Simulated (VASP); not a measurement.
A run of VASP 6.6.1 is set up as follows.

File INCAR:

```
PREC     = Accurate       # precision mode
ENCUT    = 520            # plane-wave cutoff, eV
EDIFF    = 1E-7           # SCF threshold, eV
ISMEAR   = -1             # smearing method
SIGMA    = 0.06122561905347299 # smearing width, eV
LREAL    = F              # projectors in reciprocal space
LASPH    = T              # aspherical terms in the spheres
NELM     = 100            # most SCF steps
ALGO     = Normal         # electronic algorithm
ISIF     = 2              # what is computed and relaxed
LWAVE    = F              # write WAVECAR
LCHARG   = T              # write CHGCAR
GGA      = PE             # functional
LELF     = T              # ELF
LVHAR    = T            
NBANDS   = 22             # bands
```

KPOINTS

```
Automatic mesh
0
Gamma
  12 12 12
```

POSCAR

```
LaO3
1.0
    4.5793124839      0.0000000000      0.0000000000
    0.0000000000      4.5793124839      0.0000000000
    0.0000000000      0.0000000000      4.5793124839
La O
1 3
Direct
    0.0000000000      0.0000000000      0.0000000000
    0.5000000000      0.0000000000      0.0000000000
    0.0000000000      0.5000000000      0.0000000000
    0.0000000000      0.0000000000      0.5000000000
```

Potentials or basis: VASP PAW PBE potentials, release 64 (La, O).

Launch:

```bash
$ cat potpaw_PBE.64/La/POTCAR potpaw_PBE.64/O/POTCAR > POTCAR
$ mpirun -np 1 vasp_std > vasp.out
```

Predict the band gap on the k mesh.

zero (an odd number of electrons rules out a gap without spin polarisation).

Predict the pressure.

-1.3 GPa.

Caveat: spin-orbit coupling is left out, which moves the levels of the heavy elements; an odd number of electrons without spin polarisation forces a metal; a magnetic or distorted state may lie lower.

The PBE single point behind this (4 atoms in its input) took 3.7 min of wall time on one MPI rank of Intel Xeon 8259CL. The host was shared with other jobs.
